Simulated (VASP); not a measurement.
# TlBr (Pm-3m) in VASP: elastic constants with PBE+D3(BJ)

Aim: the elastic constants of TlBr with PBE+D3(BJ).

Program: VASP 6.6.1. These are calculated values, not measurements. Logs are shortened: lines on timing, memory, paths and dates and some standing lists are left out, and cuts for length are marked.

## (1) The cell of the first run

It takes space group Pm-3m (No. 221, cubic). The conventional cell has a = 3.845 Å, b = 3.845 Å, c = 3.845 Å, α = 90.00°, β = 90.00°, γ = 90.00°. Tl (site symmetry m-3m) has 8 Br at 3.33 Å and 6 Tl at 3.84 Å within 4.4 Å. Within 4.4 Å of Br (site symmetry m-3m) lie 8 Tl at 3.33 Å and 6 Br at 3.84 Å.

## (2) Elastic constants, PBE+D3(BJ)

INCAR reads:

```
SYSTEM = TlBr
ALGO = Normal ; EDIFF = 1E-8
ENCUT = 500 ; GGA = PE
GGA_COMPAT = .False. ; IBRION = 6
ISIF = 3 ; ISMEAR = 0
IVDW = 12 ; LASPH = .True.
LCHARG = .True. ; LREAL = .False.
LWAVE = .False. ; NBANDS = 17
NELM = 120 ; NFREE = 2
NSW = 1 ; POTIM = 0.015
PREC = Accurate ; SIGMA = 0.01
```

KPOINTS reads:

```
k-points
0
Gamma
  8 8 8
  0 0 0
```

POSCAR reads:

```
TlBr
1.0
    3.8449364366      0.0000000000      0.0000000000
    0.0000000000      3.8449364366      0.0000000000
    0.0000000000      0.0000000000      3.8449364366
Tl Br
1 1
Direct
    0.0000000000      0.0000000000      0.0000000000
    0.5000000000      0.5000000000      0.5000000000
```

Potentials or basis: VASP PAW PBE potentials, release 64 (Tl_d, Br).

Run with:

```
> cat potpaw_PBE.64/Tl_d/POTCAR potpaw_PBE.64/Br/POTCAR > POTCAR
> mpirun -np 1 vasp_std > vasp.out
```

OUTCAR:

```text
SYSTEM = TlBr
   EDIFF = 1E-8
   ENCUT = 500
   GGA = PE
   IBRION = 6
   ISIF = 3
   ISMEAR = 0
   IVDW = 12
   LASPH = .True.
   LREAL = .False.
   NELM = 120
   NFREE = 2
   NSW = 1
   POTIM = 0.015
   PREC = Accurate
 IVDW          = 12

 ion  position               nearest neighbor table
   1  0.000  0.000  0.000-   2 3.33   2 3.33   2 3.33   2 3.33   2 3.33   2 3.33   2 3.33   2 3.33

   2  0.500  0.500  0.500-   1 3.33   1 3.33   1 3.33   1 3.33   1 3.33   1 3.33   1 3.33   1 3.33

  LATTYP: Found a simple cubic cell.
 ALAT       =     3.8449364366

  Lattice vectors:

 A1 = (   3.8449364366,   0.0000000000,   0.0000000000)
 A2 = (   0.0000000000,   3.8449364366,   0.0000000000)
 A3 = (   0.0000000000,   0.0000000000,   3.8449364366)

Analysis of symmetry for initial positions (statically):
=====================================================================
 Subroutine PRICEL returns:
 Original cell was already a primitive cell.

 Routine SETGRP: Setting up the symmetry group for a
 simple cubic supercell.

 Subroutine GETGRP returns: Found 48 space group operations
 (whereof 48 operations were pure point group operations)
 out of a pool of 48 trial point group operations.

The static configuration has the point symmetry O_h .

Analysis of symmetry for dynamics (positions and initial velocities):
=====================================================================
 Subroutine PRICEL returns:
 Original cell was already a primitive cell.

 Routine SETGRP: Setting up the symmetry group for a
 simple cubic supercell.

 Subroutine GETGRP returns: Found 48 space group operations
 (whereof 48 operations were pure point group operations)
 out of a pool of 48 trial point group operations.

The dynamic configuration has the point symmetry O_h .

 Subroutine INISYM returns: Found 48 space group operations
 (whereof 48 operations are pure point group operations),
 and found     1 'primitive' translations

----------------------------------------------------------------------------------------

                                     Primitive cell

  volume of cell :      56.8418

  direct lattice vectors                    reciprocal lattice vectors
     3.844936437  0.000000000  0.000000000     0.260082323  0.000000000  0.000000000
     0.000000000  3.844936437  0.000000000     0.000000000  0.260082323  0.000000000
     0.000000000  0.000000000  3.844936437     0.000000000  0.000000000  0.260082323

  length of vectors
     3.844936437  3.844936437  3.844936437     0.260082323  0.260082323  0.260082323

  position of ions in fractional coordinates (direct lattice)
     0.000000000  0.000000000  0.000000000
     0.500000000  0.500000000  0.500000000

  ion indices of the primitive-cell ions
   primitive index   ion index
                 1           1
                 2           2

----------------------------------------------------------------------------------------

 KPOINTS: k-points

Automatic generation of k-mesh.
 Grid dimensions read from file:
 generate k-points for:    8    8    8

 Generating k-lattice:

  Cartesian coordinates                     Fractional coordinates (reciprocal lattice)
     0.032510290  0.000000000  0.000000000     0.125000000  0.000000000  0.000000000
     0.000000000  0.032510290  0.000000000     0.000000000  0.125000000  0.000000000
     0.000000000  0.000000000  0.032510290     0.000000000  0.000000000  0.125000000

  Length of vectors
     0.032510290  0.032510290  0.032510290

  Shift w.r.t. Gamma in fractional coordinates (k-lattice)
     0.000000000  0.000000000  0.000000000

 Subroutine IBZKPT returns following result:
 ===========================================

 Found     35 irreducible k-points:

 Following reciprocal coordinates:
            Coordinates               Weight
  0.000000  0.000000  0.000000      1.000000
  0.125000  0.000000  0.000000      6.000000
  0.250000  0.000000  0.000000      6.000000
  0.375000  0.000000  0.000000      6.000000
  0.500000  0.000000  0.000000      3.000000
  0.125000  0.125000  0.000000     12.000000
[... 16 lines left out ...]
  0.375000  0.375000  0.125000     24.000000
  0.500000  0.375000  0.125000     24.000000
 [... further k-points ...]
   k-points           NKPTS =     35   k-points in BZ     NKDIM =     35   number of bands    NBANDS=     17
   number of dos      NEDOS =    301   number of ions     NIONS =      2
   total plane-waves  NPLWV =  21952
   dimension x,y,z NGX =    28 NGY =   28 NGZ =   28
   dimension x,y,z NGXF=    56 NGYF=   56 NGZF=   56
   ions per type =               1   1
   NGX,Y,Z   is equivalent  to a cutoff of  12.11, 12.11, 12.11 a.u.
   NGXF,Y,Z  is equivalent  to a cutoff of  24.21, 24.21, 24.21 a.u.
 SYSTEM =  TlBr
   PREC   = accura    normal or accurate (medium, high low for compatibility)
   ISTART =      0    job   : 0-new  1-cont  2-samecut
   ICHARG =      2    charge: 1-file 2-atom 10-const
   ISPIN  =      1    spin polarized calculation?
   LNONCOLLINEAR =      F non collinear calculations
   LSORBIT =      F    spin-orbit coupling
   LASPH  =      T    aspherical Exc in radial PAW
   ENCUT  =  500.0 eV  36.75 Ry    6.06 a.u.   7.01  7.01  7.01*2*pi/ulx,y,z
   NELM   =    120;   NELMIN=  2; NELMDL= -5     # of ELM steps
   EDIFF  = 0.1E-07   stopping-criterion for ELM
   LREAL  =      F    real-space projection
   EDIFFG = 0.1E-06   stopping-criterion for IOM
   NSW    =     61    number of steps for IOM
   IBRION =      6    ionic relax: 0-MD 1-quasi-New 2-CG
   NFREE  =      2    steps in history (QN), initial steepest desc. (CG)
   ISIF   =      3    stress and relaxation
   ISYM   =      2    0-nonsym 1-usesym 2-fastsym
   POTIM  = 0.0150    time-step for ionic-motion
   TEBEG  =    0.0;   TEEND  =   0.0 temperature during run
   PSTRESS=    0.0 pullay stress
   NELECT =      20.0000    total number of electrons
   NUPDOWN=      -1.0000    fix difference up-down
   EMIN   =  10.00;   EMAX   =-10.00  energy-range for DOS
   EFERMI =   0.00;   METHOD = LEGACY
   ISMEAR =     0;   SIGMA  =   0.01  broadening in eV -4-tet -1-fermi 0-gaus
   EFERMI_NEDOS =   21; number of points for ismear=-14 and -15
   IALGO  =     38    algorithm
   IMIX   =      4    mixing-type and parameters
     AMIX     =   0.40;   BMIX     =  1.00
     AMIX_MAG =   1.60;   BMIX_MAG =  1.00
  volume/ion in A,a.u.               =      28.42       191.79
  Fermi-wavevector in a.u.,A,eV,Ry     =   1.155746  2.184043 18.173960  1.335748
  Thomas-Fermi vector in A             =   2.292372
   LORBIT       =      0    0 simple, 1 ext, 2 COOP (PROOUT), +10 PAW based schemes
   GGA     = PE    functional components
   LHFCALC =     F    Hartree Fock is set to
   AEXX    =    0.0000 exact exchange contribution
   IVDW    =    12    specifies the selected vdW correction
   LEPSILON=     F    determine dielectric tensor
   LRPA    =     F    only Hartree local field effects (RPA)
 finite differences with symmetry
 non-spin polarized calculation
 Gauss-broadening in eV      SIGMA  =   0.01
  energy-cutoff  :      500.00
  volume of cell :       56.84
 maximum number of plane-waves:      1472
   NGX = 15   NGY = 15   NGZ = 15

--------------------------------------- Ionic step        1  -------------------------------------------

 number of electron      19.9999993 magnetization

 Free energy of the ion-electron system (eV)
  ---------------------------------------------------
  ext. energy  EPLUGINS =         0.00000000
  ---------------------------------------------------
  free energy    TOTEN  =        -5.42471602 eV

  energy without entropy =       -5.42471602  energy(sigma->0) =       -5.42471602

------------------------ aborting loop because EDIFF is reached ----------------------------------------

 Edisp (eV)   -0.60527

 E8    (eV) :    -0.2831
[... 105 lines left out ...]
  FREE ENERGIE OF THE ION-ELECTRON SYSTEM (eV)
  ---------------------------------------------------
  free  energy   TOTEN  =        -6.0119252490 eV

  energy  without entropy=       -6.0119252490  energy(sigma->0) =       -6.01192525

[... ionic steps 4 to 14 ...]

--------------------------------------- Ionic step       15  -------------------------------------------

 number of electron      19.9999997 magnetization

------------------------ aborting loop because EDIFF is reached ----------------------------------------
[... 75 lines left out ...]
--------------------------------------- Ionic step       17  -------------------------------------------

 number of electron      19.9999992 magnetization

 Free energy of the ion-electron system (eV)
  ---------------------------------------------------
  ext. energy  EPLUGINS =         0.00000000
  ---------------------------------------------------
  free energy    TOTEN  =        -5.42461770 eV

  energy without entropy =       -5.42461770  energy(sigma->0) =       -5.42461770

 E-fermi :   3.6469     XC(G=0):  -9.4700

 val. band max:        3.5940669264   @ k =   0.0000   0.5000   0.0000
 cond. band min:       5.1511858746   @ k =   0.5000   0.0000   0.0000
 fundamental gap:      1.5571189482
 Fermi energy:         3.6469239840

 k-point     1 :       0.0000    0.0000    0.0000
  band No.  band energies     occupation
      1     -10.8359      2.00000
      2      -6.7904      2.00000
      3      -6.7904      2.00000
      4      -6.5517      2.00000
      5      -6.5517      2.00000
      6      -6.5517      2.00000
[... 457 lines left out ...]
      4      -6.6236      2.00000
      5      -6.5692      2.00000
      6      -6.5002      2.00000
[... 9 lines left out ...]
     16      14.5698      0.00000
     17      16.7684      0.00000

 [... further k-points ...]

------------------------ aborting loop because EDIFF is reached ----------------------------------------

 Edisp (eV)   -0.60527

 E8    (eV) :    -0.2831
[... 25 lines left out ...]
  FREE ENERGIE OF THE ION-ELECTRON SYSTEM (eV)
  ---------------------------------------------------
  free  energy   TOTEN  =        -6.0298887371 eV

  energy  without entropy=       -6.0298887371  energy(sigma->0) =       -6.02988874

 INTERNAL STRAIN TENSORS FROM STRAINED CELLS
 ============================================

 INTERNAL STRAIN TENSOR FOR ION    1 for displacements in x,y,z  (eV/Angst):
          X           Y           Z          XY          YZ          ZX
  --------------------------------------------------------------------------------
  x     0.00000     0.00000     0.00000     0.00000     0.00000    -0.00000
  y     0.00000     0.00000     0.00000    -0.00000     0.00000     0.00000
  z     0.00000     0.00000     0.00000     0.00000     0.00000     0.00000

 INTERNAL STRAIN TENSORS FROM DISPLACED ATOMS
 ============================================

 INTERNAL STRAIN TENSOR FOR ION    1 for displacements in x,y,z  (eV/Angst):
          X           Y           Z          XY          YZ          ZX
  --------------------------------------------------------------------------------
  x     0.00000     0.00000     0.00000     0.00000     0.00000     0.00000
  y     0.00000     0.00000     0.00000     0.00000     0.00000     0.00000
  z     0.00000     0.00000     0.00000     0.00000     0.00000     0.00000

 INTERNAL STRAIN TENSOR FOR ION    2 for displacements in x,y,z  (eV/Angst):
          X           Y           Z          XY          YZ          ZX
  --------------------------------------------------------------------------------
  x     0.00000     0.00000     0.00000     0.00000     0.00000     0.00000
  y     0.00000     0.00000     0.00000     0.00000     0.00000     0.00000
  z     0.00000     0.00000     0.00000     0.00000     0.00000     0.00000

 Eigenvectors and eigenvalues of the dynamical matrix
 ----------------------------------------------------

   1 f  =    1.916165 THz    12.039620 2PiTHz   63.916386 cm-1     7.924618 meV
             X         Y         Z           dx          dy          dz
      0.000000  0.000000  0.000000     0.526127    0.000000    0.000000
      1.922468  1.922468  1.922468    -0.850406    0.000000    0.000000
[... 21 lines left out ...]
   6 f/i=    0.009103 THz     0.057195 2PiTHz    0.303641 cm-1     0.037647 meV
             X         Y         Z           dx          dy          dz
      0.000000  0.000000  0.000000    -0.850406    0.000000    0.000000
      1.922468  1.922468  1.922468    -0.526127    0.000000    0.000000

--------------------------------------------------------------------------------------------------------

 ELASTIC MODULI CONTR FROM IONIC RELAXATION (kBar)
 Direction    XX          YY          ZZ          XY          YZ          ZX
 --------------------------------------------------------------------------------
 XX           0.0000      0.0000      0.0000      0.0000      0.0000      0.0000
 YY           0.0000      0.0000      0.0000      0.0000      0.0000      0.0000
 ZZ           0.0000      0.0000      0.0000      0.0000      0.0000      0.0000
 XY           0.0000      0.0000      0.0000      0.0000      0.0000      0.0000
 YZ           0.0000      0.0000      0.0000      0.0000      0.0000      0.0000
 ZX           0.0000      0.0000      0.0000      0.0000      0.0000      0.0000
 --------------------------------------------------------------------------------

 TOTAL ELASTIC MODULI (kBar)
 Direction    XX          YY          ZZ          XY          YZ          ZX
 --------------------------------------------------------------------------------
 XX         522.9178    263.5108    263.5108     -0.0000     -0.0000     -0.0000
 YY         263.5108    522.9178    263.5108      0.0000     -0.0000      0.0000
 ZZ         263.5108    263.5108    522.9178     -0.0000     -0.0000      0.0000
 XY          -0.0000      0.0000     -0.0000    169.2429      0.0000      0.0000
 YZ          -0.0000     -0.0000     -0.0000      0.0000    169.2429      0.0000
 ZX          -0.0000      0.0000      0.0000      0.0000      0.0000    169.2429
 --------------------------------------------------------------------------------
```

Wall time 23 min (1 thread of Oxide Virtual Turin-like, shared host); peak memory 0.34 GiB.

What came out:

| Quantity | Value |
| --- | --- |
| Elastic constants C11, C12, C44 | 55, 29, 17 GPa |
| Voigt bulk modulus | 38 GPa |
| Highest phonon frequency at Γ, LO-TO splitting left out | 64 cm⁻¹ |
| Dispersion energy per atom | -0.303 eV |

Phonon frequencies in cm⁻¹ (negative: imaginary):
```csv
q point,frequencies
"(0.000, 0.000, 0.000)",0 0 0 64 64 64
```

Elastic tensor in Voigt notation (GPa, in the Cartesian axes of the cell as first typed):
```
55 29 29  0  0  0
29 55 29  0  0  0
29 29 55  0  0  0
 0  0  0 17  0  0
 0  0  0  0 17  0
 0  0  0  0  0 17
```

Clamped-ion elastic tensor (GPa):
```
55 29 29  0  0  0
29 55 29  0  0  0
29 29 55  0  0  0
 0  0  0 17  0  0
 0  0  0  0 17  0
 0  0  0  0  0 17
```

Note on the elastic constants: the cell is under a pressure of 3.0 GPa, the mean of the first three numbers on OUTCAR's first "in kB" line. With IBRION = 6, VASP's tables follow a convention in which the nine constants of the upper-left block (C11, C12, …, C33) lack the cell's pressure, while stability, moduli and sound speeds follow from the slopes of stress against strain, which include it. So 3.0 GPa was added to those nine, and the others, such as C44, are unchanged. That makes C11 55 GPa in place of 52, and the Voigt bulk modulus 38 GPa in place of 35. The table in the OUTCAR excerpt is as VASP printed it.

Caveat: the cell is under stress, which shifts elastic constants; spin-orbit coupling is left out, which moves the levels of the heavy elements.
